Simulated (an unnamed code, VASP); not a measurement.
N in VASP and in the unnamed code

```
N
1.0
     0.00000    1.80883    1.80883
     1.80883    0.00000    1.80883
     1.80883    1.80883    0.00000
N
1
Direct
  0.00000 0.00000 0.00000
```

Alike in both runs: task relaxation of cell and atoms; functional PBEsol; k mesh 8 × 8 × 8; occupations gaussian, width 0.1 eV; no spin polarisation.

|  | VASP | unnamed code |
| --- | --- | --- |
| version | VASP 6.6.1 | unnamed code |
| potentials or method | VASP PAW PBE potentials, release 64 (N), cutoff 600 eV | scalar-relativistic, plane waves, PAW |
| valence electrons in the cell | 5 | 5 |

The unnamed code gave:

| Quantity | Value |
| --- | --- |
| gap on the k mesh at the Fermi level, each at its own relaxed structure (eV) | none |
| relaxed volume (Å³/atom) | 7.22 |
| relaxed cell length with the largest relative difference (Å) | 2.169 |

Q: What did VASP give for the same quantities?

A: gap on the k mesh at the Fermi level, each at its own relaxed structure (eV): none; relaxed volume (Å³/atom): 7.23; relaxed cell length with the largest relative difference (Å): 2.171.

VASP's potentials were made for PBE, not for PBEsol. A gap of «none» marks a metal or a gap that the smearing closes.

The k mesh is coarse, so the values compare programs but aren't converged. Noted on VASP's run: the volume moved by over 15 %.
